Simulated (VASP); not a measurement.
The system is V.

```
V
1.0
    -1.51329    1.51329    1.51329
     1.51329   -1.51329    1.51329
     1.51329    1.51329   -1.51329
V
1
Direct
  0.00000 0.00000 0.00000
```

Base run:

| Quantity | Value |
| --- | --- |
| Program | VASP 6.6.1 |
| Functional | PBE |
| Potentials or basis | VASP PAW PBE potentials, release 64 (V_sv) |
| Cutoff | 500 eV |
| k mesh | 12 × 12 × 12 |
| Occupations | fermi-dirac, width 0.1 eV |
| Spin | collinear spin, ferromagnetic start |
| Starting moments | [0.9] μB |
| Fixed moment | 0.9 μB |

Its results: pressure -1.0 GPa; site moments V +0.74 μB.

Question: The run is repeated on the same cell with these changes: fixed moment from 0.9 μB to 0.6 μB; moments at the start from [0.9] to [0.6]. What comes out?

Answer: Pressure -3.4 GPa; site moments V +0.49 μB.

Caveats: the total moment is fixed, so each spin has its own Fermi level and the state may be an excited one; the cell stands under tension (at least some runs).

Time and hardware: of two timed runs behind this (PBE single point), the shorter took 25 s of wall time and the longer 29 s, on one MPI rank of AMD EPYC (Zen 3) or Intel Xeon 8481C. Launch command: `mpirun -np 1 vasp_std > vasp.out`. The hosts were shared with other jobs, which can slow a run.
